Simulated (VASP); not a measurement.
# InSbH3 in VASP: single point with PBE

Aim: the single point of InSbH3 with PBE.

Everything below comes from runs of VASP 6.6.1. Logs are shortened: lines on timing, memory, paths and dates and some standing lists are left out, and cuts for length are marked.

## 1. The cell of the first run

The cell holds a wire or tube with vacuum around it, 30 atoms: a = 16.300 Å, b = 16.800 Å, c = 11.492 Å, α = 90.00°, β = 90.00°, γ = 90.00°.

## 2. Single point, PBE

Contents of INCAR:

```
SYSTEM = InSbH3
PREC = Accurate
ENCUT = 520
EDIFF = 1E-6
ISMEAR = 0
SIGMA = 0.05
LREAL = Auto
LASPH = .TRUE.
NELM = 80
ALGO = Normal
ISIF = 2
LWAVE = .FALSE.
LCHARG = .FALSE.
GGA = PE
NBANDS = 84
```

Contents of KPOINTS:

```
Automatic mesh
0
G
  1 1 5
  0 0 0
```

Contents of POSCAR:

```
InSbH3
1.0
   16.3000000000      0.0000000000      0.0000000000
    0.0000000000     16.8000000000      0.0000000000
    0.0000000000      0.0000000000     11.4918972542
In Sb H
6 6 18
Direct
    0.6254994942      0.5000000000      0.0000000000
    0.4593236562      0.5000000000      0.3333333333
    0.3762357372      0.3603706129      1.0000000000
    0.5424115752      0.6396293871      0.6666666667
    0.3762357372      0.6396293871      1.0000000000
    0.5424115752      0.3603706129      0.6666666667
    0.5424115752      0.3603706129      0.4166666667
    0.3762357372      0.6396293871      0.7500000000
    0.5424115752      0.6396293871      0.4166666667
    0.3762357372      0.3603706129      0.7500000000
    0.4593236562      0.5000000000      0.0833333333
    0.6254994942      0.5000000000      0.7500000000
    0.6758212037      0.5845657173      0.0504703433
    0.6758212037      0.4154342827      0.0504703433
    0.4929574813      0.2772629251      0.3670665017
    0.6413197630      0.3603706129      0.3670665017
    0.3267816433      0.5565216994      0.7003998350
    0.3267816433      0.7227370749      0.7003998350
    0.3586802370      0.5000000000      0.3838036767
    0.4929574813      0.7227370749      0.3670665017
    0.6413197630      0.6396293871      0.3670665017
    0.3267816433      0.4434783006      0.7003998350
    0.3267816433      0.2772629251      0.7003998350
    0.2755923180      0.3603706129      0.0504703433
    0.4265574468      0.2758048955      0.0504703433
    0.5927332848      0.7241951045      0.7171370100
    0.2755923180      0.6396293871      0.0504703433
    0.4265574468      0.7241951045      0.0504703433
    0.5927332848      0.2758048955      0.7171370100
    0.7244076820      0.5000000000      0.7003998350
```

Potentials or basis: VASP PAW PBE potentials, release 64 (In_d, Sb, H).

Run with:

```console
cat potpaw_PBE.64/In_d/POTCAR potpaw_PBE.64/Sb/POTCAR potpaw_PBE.64/H/POTCAR > POTCAR
mpirun -np 1 vasp_std > vasp.out
```

OUTCAR:

```text
SYSTEM = InSbH3
   PREC = Accurate
   ENCUT = 520
   EDIFF = 1E-6
   ISMEAR = 0
   LREAL = Auto
   LASPH = .TRUE.
   NELM = 80
   ISIF = 2
   GGA = PE

 ion  position               nearest neighbor table
   1  0.625  0.500  0.000-  13 1.74  14 1.74  12 2.87  11 2.87
   2  0.459  0.500  0.333-  19 1.74   9 2.87   7 2.87  11 2.87
   3  0.376  0.360  0.000-  24 1.74  25 1.74  11 2.87  10 2.87
   4  0.542  0.640  0.667-  26 1.74  12 2.87   9 2.87   8 2.87
   5  0.376  0.640  0.000-  27 1.74  28 1.74  11 2.87   8 2.87
   6  0.542  0.360  0.667-  29 1.74  12 2.87   7 2.87  10 2.87
   7  0.542  0.360  0.417-  16 1.71  15 1.71   2 2.87   6 2.87
   8  0.376  0.640  0.750-  17 1.71  18 1.71   5 2.87   4 2.87
   9  0.542  0.640  0.417-  21 1.71  20 1.71   2 2.87   4 2.87
  10  0.376  0.360  0.750-  22 1.71  23 1.71   3 2.87   6 2.87
  11  0.459  0.500  0.083-   3 2.87   5 2.87   2 2.87   1 2.87
  12  0.625  0.500  0.750-  30 1.71   6 2.87   4 2.87   1 2.87
  13  0.676  0.585  0.050-   1 1.74
  14  0.676  0.415  0.050-   1 1.74
  15  0.493  0.277  0.367-   7 1.71
  16  0.641  0.360  0.367-   7 1.71
  17  0.327  0.557  0.700-   8 1.71
  18  0.327  0.723  0.700-   8 1.71
[... 10 lines left out ...]
  29  0.593  0.276  0.717-   6 1.74
  30  0.724  0.500  0.700-  12 1.71

  LATTYP: Found a simple orthorhombic cell.
 ALAT       =    11.4918972542
 B/A-ratio  =     1.4183906834
 C/A-ratio  =     1.4618996001

  Lattice vectors:

 A1 = (   0.0000000000,   0.0000000000,  11.4918972542)
 A2 = (  16.3000000000,   0.0000000000,   0.0000000000)
 A3 = (   0.0000000000,  16.8000000000,   0.0000000000)

Analysis of symmetry for initial positions (statically):
=====================================================================
 Subroutine PRICEL returns:
 Original cell was already a primitive cell.

 Routine SETGRP: Setting up the symmetry group for a
 simple orthorhombic supercell.

 Subroutine GETGRP returns: Found  2 space group operations
 (whereof  2 operations were pure point group operations)
 out of a pool of  8 trial point group operations.

The static configuration has the point symmetry C_1h.

Analysis of symmetry for dynamics (positions and initial velocities):
=====================================================================
 Subroutine PRICEL returns:
 Original cell was already a primitive cell.

 Routine SETGRP: Setting up the symmetry group for a
 simple orthorhombic supercell.

 Subroutine GETGRP returns: Found  2 space group operations
 (whereof  2 operations were pure point group operations)
 out of a pool of  8 trial point group operations.

The dynamic configuration has the point symmetry C_1h.

 Subroutine INISYM returns: Found  2 space group operations
 (whereof  2 operations are pure point group operations),
 and found     1 'primitive' translations

----------------------------------------------------------------------------------------

                                     Primitive cell

  volume of cell :    3146.9411

  direct lattice vectors                    reciprocal lattice vectors
    16.300000000  0.000000000  0.000000000     0.061349693  0.000000000  0.000000000
     0.000000000 16.800000000  0.000000000     0.000000000  0.059523810  0.000000000
     0.000000000  0.000000000 11.491897254     0.000000000  0.000000000  0.087017833

  length of vectors
    16.300000000 16.800000000 11.491897254     0.061349693  0.059523810  0.087017833

  position of ions in fractional coordinates (direct lattice)
     0.625499494  0.500000000  0.000000000
     0.459323656  0.500000000  0.333333333
     0.376235737  0.360370613  0.000000000
     0.542411575  0.639629387  0.666666667
     0.376235737  0.639629387  0.000000000
     0.542411575  0.360370613  0.666666667
[... 22 lines left out ...]
     0.592733285  0.275804896  0.717137010
     0.724407682  0.500000000  0.700399835

  ion indices of the primitive-cell ions
   primitive index   ion index
                 1           1
                 2           2
                 3           3
                 4           4
                 5           5
                 6           6
[... 22 lines left out ...]
                29          29
                30          30

----------------------------------------------------------------------------------------

 KPOINTS: Automatic mesh

Automatic generation of k-mesh.
 Grid dimensions read from file:
 generate k-points for:    1    1    5

 Generating k-lattice:

  Cartesian coordinates                     Fractional coordinates (reciprocal lattice)
     0.061349693  0.000000000  0.000000000     1.000000000  0.000000000  0.000000000
     0.000000000  0.059523810  0.000000000     0.000000000  1.000000000  0.000000000
     0.000000000  0.000000000  0.017403567     0.000000000  0.000000000  0.200000000

  Length of vectors
     0.061349693  0.059523810  0.017403567

  Shift w.r.t. Gamma in fractional coordinates (k-lattice)
     0.000000000  0.000000000  0.000000000

 Subroutine IBZKPT returns following result:
 ===========================================

 Found      3 irreducible k-points:

 Following reciprocal coordinates:
            Coordinates               Weight
  0.000000  0.000000  0.000000      1.000000
  0.000000  0.000000  0.200000      2.000000
  0.000000  0.000000  0.400000      2.000000
   k-points           NKPTS =      3   k-points in BZ     NKDIM =      3   number of bands    NBANDS=     84
   number of dos      NEDOS =    301   number of ions     NIONS =     30
   total plane-waves  NPLWV = ******
   dimension x,y,z NGX =   126 NGY =  126 NGZ =   90
   dimension x,y,z NGXF=   252 NGYF=  252 NGZF=  180
   ions per type =               6   6  18
   NGX,Y,Z   is equivalent  to a cutoff of  12.85, 12.47, 13.02 a.u.
   NGXF,Y,Z  is equivalent  to a cutoff of  25.70, 24.94, 26.04 a.u.
 SYSTEM =  InSbH3
   PREC   = accura    normal or accurate (medium, high low for compatibility)
   ISTART =      0    job   : 0-new  1-cont  2-samecut
   ICHARG =      2    charge: 1-file 2-atom 10-const
   ISPIN  =      1    spin polarized calculation?
   LNONCOLLINEAR =      F non collinear calculations
   LSORBIT =      F    spin-orbit coupling
   LASPH  =      T    aspherical Exc in radial PAW
   ENCUT  =  520.0 eV  38.22 Ry    6.18 a.u.  30.31 31.24 21.37*2*pi/ulx,y,z
   NELM   =     80;   NELMIN=  2; NELMDL= -5     # of ELM steps
   EDIFF  = 0.1E-05   stopping-criterion for ELM
   LREAL  =      T    real-space projection
   EDIFFG = 0.1E-04   stopping-criterion for IOM
   NSW    =      0    number of steps for IOM
   IBRION =     -1    ionic relax: 0-MD 1-quasi-New 2-CG
   NFREE  =      0    steps in history (QN), initial steepest desc. (CG)
   ISIF   =      2    stress and relaxation
   ISYM   =      2    0-nonsym 1-usesym 2-fastsym
   POTIM  = 0.5000    time-step for ionic-motion
   TEBEG  =    0.0;   TEEND  =   0.0 temperature during run
   PSTRESS=    0.0 pullay stress
   NELECT =     126.0000    total number of electrons
   NUPDOWN=      -1.0000    fix difference up-down
   EMIN   =  10.00;   EMAX   =-10.00  energy-range for DOS
   EFERMI =   0.00;   METHOD = LEGACY
   ISMEAR =     0;   SIGMA  =   0.05  broadening in eV -4-tet -1-fermi 0-gaus
   EFERMI_NEDOS =   21; number of points for ismear=-14 and -15
   IALGO  =     38    algorithm
   IMIX   =      4    mixing-type and parameters
     AMIX     =   0.40;   BMIX     =  1.00
     AMIX_MAG =   1.60;   BMIX_MAG =  1.00
  volume/ion in A,a.u.               =     104.90       707.89
  Fermi-wavevector in a.u.,A,eV,Ry     =   0.560061  1.058362  4.267719  0.313669
  Thomas-Fermi vector in A             =   1.595775
   LORBIT       =      0    0 simple, 1 ext, 2 COOP (PROOUT), +10 PAW based schemes
   GGA     = PE    functional components
   LHFCALC =     F    Hartree Fock is set to
   AEXX    =    0.0000 exact exchange contribution
   IVDW    =     0    specifies the selected vdW correction
   LEPSILON=     F    determine dielectric tensor
   LRPA    =     F    only Hartree local field effects (RPA)
 non-spin polarized calculation
 Gauss-broadening in eV      SIGMA  =   0.05
  energy-cutoff  :      520.00
  volume of cell :     3146.94
 maximum number of plane-waves:     84801
 NGX is ok and might be reduce to   126

 number of electron     126.0000008 magnetization

 Free energy of the ion-electron system (eV)
  ---------------------------------------------------
  ext. energy  EPLUGINS =         0.00000000
  ---------------------------------------------------
  free energy    TOTEN  =       -92.41003261 eV

  energy without entropy =      -92.41003261  energy(sigma->0) =      -92.41003261

 E-fermi :  -3.8840     XC(G=0):  -2.0983

 val. band max:       -4.1139481588   @ k =   0.0000   0.0000   0.4000
 cond. band min:      -1.8077232870   @ k =   0.0000   0.0000   0.2000
 fundamental gap:      2.3062248718
 Fermi energy:        -3.8839764817

 k-point     1 :       0.0000    0.0000    0.0000
  band No.  band energies     occupation
      1     -17.9356      2.00000
      2     -17.9338      2.00000
      3     -17.9259      2.00000
      4     -17.9221      2.00000
      5     -17.9096      2.00000
      6     -17.8946      2.00000
[... 67 lines left out ...]
     74      -0.1845      0.00000
     75      -0.1274      0.00000

 k-point     2 :       0.0000    0.0000    0.2000
  band No.  band energies     occupation
      1     -17.9356      2.00000
      2     -17.9338      2.00000
      3     -17.9259      2.00000
      4     -17.9221      2.00000
      5     -17.9096      2.00000
      6     -17.8946      2.00000
[... 67 lines left out ...]
     74      -0.1834      0.00000
     75      -0.0636      0.00000

 k-point     3 :       0.0000    0.0000    0.4000
  band No.  band energies     occupation
      1     -17.9356      2.00000
      2     -17.9338      2.00000
      3     -17.9259      2.00000
      4     -17.9221      2.00000
      5     -17.9096      2.00000
      6     -17.8946      2.00000
[... 67 lines left out ...]
     74      -0.1604      0.00000
     75      -0.0114      0.00000
 [bands above 75 left out]

------------------------ aborting loop because EDIFF is reached ----------------------------------------

  FORCE on cell =-STRESS in cart. coord.  units (eV):
  Direction    XX          YY          ZZ          XY          YZ          ZX
  --------------------------------------------------------------------------------------
  -------------------------------------------------------------------------------------
  Total       -1.0545075     -0.1159045      0.4378135      0.0000000      0.0000000     -0.0329635
  in kB       -0.5368731     -0.0590096      0.2229006      0.0000000      0.0000000     -0.0167824
  external PRESSURE =      -0.1243274 kB  Pullay stress =       0.0000000 kB

 VOLUME and BASIS-vectors are now :
 -----------------------------------------------------------------------------
  energy-cutoff  :      520.00
  volume of cell :     3146.94
      direct lattice vectors                 reciprocal lattice vectors
    16.300000000  0.000000000  0.000000000     0.061349693  0.000000000  0.000000000
     0.000000000 16.800000000  0.000000000     0.000000000  0.059523810  0.000000000
     0.000000000  0.000000000 11.491897254     0.000000000  0.000000000  0.087017833

 POSITION                                       TOTAL-FORCE (eV/Angst)
 -----------------------------------------------------------------------------------
     10.19564      8.40000      0.00000         0.129720      0.000000      0.676122
      7.48698      8.40000      3.83063        -0.225946      0.000000     -0.819367
      6.13264      6.05423      0.00000        -0.170659     -0.030184      0.810682
      8.84131     10.74577      7.66126         0.363955      0.164956      0.054121
      6.13264     10.74577      0.00000        -0.170659      0.030184      0.810682
      8.84131      6.05423      7.66126         0.363955     -0.164956      0.054121
[... 22 lines left out ...]
      9.66155      4.63352      8.24126        -0.089664     -0.071065      0.012939
     11.80785      8.40000      8.04892         0.032451      0.000000     -0.191488
 -----------------------------------------------------------------------------------
    total drift:                                0.062105     -0.000000      0.002865

  FREE ENERGIE OF THE ION-ELECTRON SYSTEM (eV)
  ---------------------------------------------------
  free  energy   TOTEN  =       -92.4100326107 eV

  energy  without entropy=      -92.4100326107  energy(sigma->0) =      -92.41003261
```

Run time: 71 min. Hardware: 1 thread of Oxide Virtual Turin-like, shared host; peak memory 2.5 GiB.

What came out:

| Quantity | Value |
| --- | --- |
| Free energy | -92.4100 eV |
| Largest force | 0.903 eV/Å |
| Band gap on the k mesh | 2.31 eV |

Forces on the atoms (eV/Å):
```
In   0.130  0.000  0.676
In  -0.226  0.000 -0.819
In  -0.171 -0.030  0.811
In   0.364  0.165  0.054
In  -0.171  0.030  0.811
In   0.364 -0.165  0.054
Sb  -0.236  0.635  0.423
Sb   0.739 -0.025  0.517
Sb  -0.236 -0.635  0.423
Sb   0.739  0.025  0.517
Sb   0.114  0.000 -0.639
Sb  -0.810  0.000  0.030
H   -0.015  0.285 -0.140
H   -0.015 -0.285 -0.140
H    0.269 -0.040 -0.217
H   -0.090 -0.308 -0.157
H   -0.253  0.196 -0.273
H   -0.191 -0.187 -0.267
H    0.038  0.000  0.209
H    0.269  0.040 -0.217
H   -0.090  0.308 -0.157
H   -0.253 -0.196 -0.273
H   -0.191  0.187 -0.267
H   -0.215  0.140 -0.181
H    0.249 -0.121 -0.216
H   -0.090  0.071  0.013
H   -0.215 -0.140 -0.181
H    0.249  0.121 -0.216
H   -0.090 -0.071  0.013
H    0.032  0.000 -0.191
```

Caveat: spin-orbit coupling is left out, which moves the levels of the heavy elements.
